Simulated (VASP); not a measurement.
# P (Pm-3m) in VASP: a series of runs

Runs on P. Level: PBEsol. Tasks: relaxation of cell and atoms.

All numbers are computed with VASP 6.6.1; they aren't measurements. Logs are shortened: lines on timing, memory, paths and dates and some standing lists are left out, and cuts for length are marked.

### 1 The cell of the first run

The structure is cubic, space group Pm-3m (No. 221). Conventional cell: a = 2.423 Å, b = 2.423 Å, c = 2.423 Å, α = 90.00°, β = 90.00°, γ = 90.00°. P (site symmetry m-3m) has 6 P at 2.42 Å within 3.2 Å.

This isn't the form of P at room conditions, which is orthorhombic.

### 2 Relaxation of cell and atoms, PBEsol, target pressure 1e-06 GPa, at which the enthalpy is minimised

The input, INCAR:

```
SYSTEM = P
PREC = Accurate
ENCUT = 500
EDIFF = 1E-7
ISMEAR = 0
SIGMA = 0.1
LREAL = .False.
LASPH = .True.
NELM = 120
ALGO = Normal
ISIF = 3
LWAVE = .False.
LCHARG = .False.
GGA = PS
IBRION = 2
NSW = 70
EDIFFG = -0.004
PSTRESS = 9.999999999999999e-06
GGA_COMPAT = .False.
NELMIN = 4
```

The input, KPOINTS:

```
Automatic mesh
0
Gamma
  20 20 20
  0 0 0
```

The input, POSCAR:

```
P
1.0
    2.4227512623      0.0000000000      0.0000000000
    0.0000000000      2.4227512623      0.0000000000
    0.0000000000      0.0000000000      2.4227512623
P
1
Direct
    0.0000000000      0.0000000000      0.0000000000
```

Potentials or basis: VASP PAW PBE potentials, release 64 (P).

Started as:

```bash
cat potpaw_PBE.64/P/POTCAR > POTCAR
mpirun -np 1 vasp_std > vasp.out
```

OUTCAR:

```text
SYSTEM = P
   PREC = Accurate
   ENCUT = 500
   EDIFF = 1E-7
   ISMEAR = 0
   LREAL = .False.
   LASPH = .True.
   NELM = 120
   ISIF = 3
   GGA = PS
   IBRION = 2
   NSW = 70
   EDIFFG = -0.004
   PSTRESS = 9.999999999999999e-06
   NELMIN = 4

 ion  position               nearest neighbor table
   1  0.000  0.000  0.000-

  LATTYP: Found a simple cubic cell.
 ALAT       =     2.4227512623

  Lattice vectors:

 A1 = (   2.4227512623,   0.0000000000,   0.0000000000)
 A2 = (   0.0000000000,   2.4227512623,   0.0000000000)
 A3 = (   0.0000000000,   0.0000000000,   2.4227512623)

Analysis of symmetry for initial positions (statically):
=====================================================================
 Subroutine PRICEL returns:
 Original cell was already a primitive cell.

 Routine SETGRP: Setting up the symmetry group for a
 simple cubic supercell.

 Subroutine GETGRP returns: Found 48 space group operations
 (whereof 48 operations were pure point group operations)
 out of a pool of 48 trial point group operations.

The static configuration has the point symmetry O_h .

Analysis of symmetry for dynamics (positions and initial velocities):
=====================================================================
 Subroutine PRICEL returns:
 Original cell was already a primitive cell.

 Routine SETGRP: Setting up the symmetry group for a
 simple cubic supercell.

 Subroutine GETGRP returns: Found 48 space group operations
 (whereof 48 operations were pure point group operations)
 out of a pool of 48 trial point group operations.

The dynamic configuration has the point symmetry O_h .

 Subroutine INISYM returns: Found 48 space group operations
 (whereof 48 operations are pure point group operations),
 and found     1 'primitive' translations

----------------------------------------------------------------------------------------

                                     Primitive cell

  volume of cell :      14.2209

  direct lattice vectors                    reciprocal lattice vectors
     2.422751262  0.000000000  0.000000000     0.412753887  0.000000000  0.000000000
     0.000000000  2.422751262  0.000000000     0.000000000  0.412753887  0.000000000
     0.000000000  0.000000000  2.422751262     0.000000000  0.000000000  0.412753887

  length of vectors
     2.422751262  2.422751262  2.422751262     0.412753887  0.412753887  0.412753887

  position of ions in fractional coordinates (direct lattice)
     0.000000000  0.000000000  0.000000000

  ion indices of the primitive-cell ions
   primitive index   ion index
                 1           1

----------------------------------------------------------------------------------------

 KPOINTS: Automatic mesh

Automatic generation of k-mesh.
 Grid dimensions read from file:
 generate k-points for:   20   20   20

 Generating k-lattice:

  Cartesian coordinates                     Fractional coordinates (reciprocal lattice)
     0.020637694  0.000000000  0.000000000     0.050000000  0.000000000  0.000000000
     0.000000000  0.020637694  0.000000000     0.000000000  0.050000000  0.000000000
     0.000000000  0.000000000  0.020637694     0.000000000  0.000000000  0.050000000

  Length of vectors
     0.020637694  0.020637694  0.020637694

  Shift w.r.t. Gamma in fractional coordinates (k-lattice)
     0.000000000  0.000000000  0.000000000

 Subroutine IBZKPT returns following result:
 ===========================================

 Found    286 irreducible k-points:

 Following reciprocal coordinates:
            Coordinates               Weight
  0.000000  0.000000  0.000000      1.000000
  0.050000  0.000000  0.000000      6.000000
  0.100000  0.000000  0.000000      6.000000
  0.150000  0.000000  0.000000      6.000000
  0.200000  0.000000  0.000000      6.000000
  0.250000  0.000000  0.000000      6.000000
[... 16 lines left out ...]
  0.150000  0.100000  0.000000     24.000000
  0.200000  0.100000  0.000000     24.000000
 [... further k-points ...]
   k-points           NKPTS =    286   k-points in BZ     NKDIM =    286   number of bands    NBANDS=      6
   number of dos      NEDOS =    301   number of ions     NIONS =      1
   total plane-waves  NPLWV =   5832
   dimension x,y,z NGX =    18 NGY =   18 NGZ =   18
   dimension x,y,z NGXF=    36 NGYF=   36 NGZF=   36
   ions per type =               1
   NGX,Y,Z   is equivalent  to a cutoff of  12.35, 12.35, 12.35 a.u.
   NGXF,Y,Z  is equivalent  to a cutoff of  24.70, 24.70, 24.70 a.u.
 SYSTEM =  P
   PREC   = accura    normal or accurate (medium, high low for compatibility)
   ISTART =      0    job   : 0-new  1-cont  2-samecut
   ICHARG =      2    charge: 1-file 2-atom 10-const
   ISPIN  =      1    spin polarized calculation?
   LNONCOLLINEAR =      F non collinear calculations
   LSORBIT =      F    spin-orbit coupling
   LASPH  =      T    aspherical Exc in radial PAW
   ENCUT  =  500.0 eV  36.75 Ry    6.06 a.u.   4.42  4.42  4.42*2*pi/ulx,y,z
   NELM   =    120;   NELMIN=  4; NELMDL= -5     # of ELM steps
   EDIFF  = 0.1E-06   stopping-criterion for ELM
   LREAL  =      F    real-space projection
   EDIFFG = -.4E-02   stopping-criterion for IOM
   NSW    =     70    number of steps for IOM
   IBRION =      2    ionic relax: 0-MD 1-quasi-New 2-CG
   NFREE  =      1    steps in history (QN), initial steepest desc. (CG)
   ISIF   =      3    stress and relaxation
   ISYM   =      2    0-nonsym 1-usesym 2-fastsym
   POTIM  = 0.5000    time-step for ionic-motion
   TEBEG  =    0.0;   TEEND  =   0.0 temperature during run
   PSTRESS=    0.0 pullay stress
   NELECT =       5.0000    total number of electrons
   NUPDOWN=      -1.0000    fix difference up-down
   EMIN   =  10.00;   EMAX   =-10.00  energy-range for DOS
   EFERMI =   0.00;   METHOD = LEGACY
   ISMEAR =     0;   SIGMA  =   0.10  broadening in eV -4-tet -1-fermi 0-gaus
   EFERMI_NEDOS =   21; number of points for ismear=-14 and -15
   IALGO  =     38    algorithm
   IMIX   =      4    mixing-type and parameters
     AMIX     =   0.40;   BMIX     =  1.00
     AMIX_MAG =   1.60;   BMIX_MAG =  1.00
  volume/ion in A,a.u.               =      14.22        95.97
  Fermi-wavevector in a.u.,A,eV,Ry     =   1.155463  2.183508 18.165063  1.335095
  Thomas-Fermi vector in A             =   2.292091
   LORBIT       =      0    0 simple, 1 ext, 2 COOP (PROOUT), +10 PAW based schemes
   GGA     = PS    functional components
   LHFCALC =     F    Hartree Fock is set to
   AEXX    =    0.0000 exact exchange contribution
   IVDW    =     0    specifies the selected vdW correction
   LEPSILON=     F    determine dielectric tensor
   LRPA    =     F    only Hartree local field effects (RPA)
 conjugate gradient relaxation of ions
 non-spin polarized calculation
 Gauss-broadening in eV      SIGMA  =   0.10
  energy-cutoff  :      500.00
  volume of cell :       14.22
 maximum number of plane-waves:       374
 NGX is ok and might be reduce to    18

--------------------------------------- Ionic step        1  -------------------------------------------

 number of electron       4.9999998 magnetization

 Free energy of the ion-electron system (eV)
  ---------------------------------------------------
  ext. energy  EPLUGINS =         0.00000000
  ---------------------------------------------------
  free energy    TOTEN  =        -5.77062365 eV

  energy without entropy =       -5.76848145  energy(sigma->0) =       -5.76955255

------------------------ aborting loop because EDIFF is reached ----------------------------------------

  FORCE on cell =-STRESS in cart. coord.  units (eV):
  Direction    XX          YY          ZZ          XY          YZ          ZX
  --------------------------------------------------------------------------------------
  -------------------------------------------------------------------------------------
  Total        0.0102038      0.0102038      0.0102038      0.0000000      0.0000000     -0.0000000
  in kB        1.1495946      1.1495946      1.1495946      0.0000000      0.0000000     -0.0000000
  external PRESSURE =       1.1495846 kB  Pullay stress =       0.0000100 kB
[... 59 lines left out ...]
  enthalpy is  TOTEN    =        -5.7706256282 eV   P V=        0.0000000889

--------------------------------------- Ionic step        3  -------------------------------------------

 number of electron       4.9999998 magnetization

 Free energy of the ion-electron system (eV)
  ---------------------------------------------------
  ext. energy  EPLUGINS =         0.00000000
  ---------------------------------------------------
  free energy    TOTEN  =        -5.77062774 eV

  energy without entropy =       -5.76848852  energy(sigma->0) =       -5.76955813

 E-fermi :  10.0586     XC(G=0): -11.4764

 val. band max:       10.0423272305   @ k =   0.2000   0.2000   0.0500
 cond. band min:      10.0793200172   @ k =   0.1500   0.1500   0.0000
 fundamental gap:      0.0369927867
 Fermi energy:        10.0586394743

 k-point     1 :       0.0000    0.0000    0.0000
  band No.  band energies     occupation
      1      -6.8261      2.00000
      2      15.0534      0.00000
      3      15.0534      0.00000
      4      15.0534      0.00000
      5      16.7264      0.00000
      6      16.7264      0.00000

 k-point     2 :       0.0500    0.0000    0.0000
  band No.  band energies     occupation
      1      -6.7679      2.00000
      2      13.8195      0.00000
      3      15.0996      0.00000
      4      15.0996      0.00000
      5      16.7732      0.00000
      6      17.8882      0.00000
[... 190 lines left out ...]
 k-point    24 :       0.2000    0.1000    0.0000
  band No.  band energies     occupation
      1      -5.6704      2.00000
      2       8.6016      2.00000
      3      12.9539      0.00000
      4      15.9553      0.00000
      5      19.2578      0.00000
      6      23.2030      0.00000

 [... further k-points ...]
[... 5 lines left out ...]
  --------------------------------------------------------------------------------------
  -------------------------------------------------------------------------------------
  Total       -0.0001565     -0.0001565     -0.0001565     -0.0000000     -0.0000000      0.0000000
  in kB       -0.0176214     -0.0176214     -0.0176214     -0.0000000     -0.0000000      0.0000000
  external PRESSURE =      -0.0176314 kB  Pullay stress =       0.0000100 kB
[... 16 lines left out ...]
  FREE ENERGIE OF THE ION-ELECTRON SYSTEM (eV)
  ---------------------------------------------------
  free  energy   TOTEN  =        -5.7706277425 eV

  energy  without entropy=       -5.7684885185  energy(sigma->0) =       -5.76955813

  enthalpy is  TOTEN    =        -5.7706276537 eV   P V=        0.0000000888

 reached required accuracy - stopping structural energy minimisation
```

Run time: 29 s. Hardware: 1 thread of Intel Xeon 8481C, shared host; peak memory 0.13 GiB.

What came out:

```
Free energy                                                : -5.7706 eV
Relaxed volume                                             : 14.23 Å³/atom
Relaxed cell                                               : a = 2.423 Å, b = 2.423 Å, c = 2.423 Å, α = 90.00°, β = 90.00°, γ = 90.00°
Space group after relaxing (to 0.1 Å)                      : Pm-3m (No. 221)
Energy change on relaxing (the run minimises the enthalpy) : -0.0 meV/atom
Ionic steps                                                : 3
Pressure after relaxing                                    : 0.0 GPa
Band gap on the k mesh                                     : zero (an odd number of electrons rules out a gap without spin polarisation)
```

Final structure:
```
CELL_PARAMETERS angstrom
2.42346 0.00000 0.00000
0.00000 2.42346 0.00000
0.00000 0.00000 2.42346
ATOMIC_POSITIONS crystal
P 0.00000 0.00000 0.00000
```

Levels at points of the mesh, in eV from the Fermi level:
| k point | band 1 | band 2 | band 3 | band 4 | band 5 | band 6 |
| --- | --- | --- | --- | --- | --- | --- |
| (0.00, 0.00, 0.00) | -16.88 | 4.99 | 4.99 | 4.99 | 6.67 | 6.67 |
| (0.50, 0.00, 0.00) | -12.42 | -9.05 | 7.92 | 7.92 | 9.32 | 14.32 |
| (0.50, 0.50, 0.00) | -7.57 | -5.53 | -5.53 | 0.60 | 10.63 | 16.95 |
| (0.50, 0.50, 0.50) | -2.33 | -2.33 | -2.33 | -1.50 | 4.42 | 4.42 |

Caveat: the cell is relaxed towards a set pressure, so the run minimises the enthalpy, not the energy; the PAW data sets were made with another functional, which shifts forces and pressure a little; an odd number of electrons without spin polarisation forces a metal; a magnetic or distorted state may lie lower.

(Part 1 of 2 ends here.)

The gap in the log of VASP goes by the Fermi energy; the results here count the filled bands.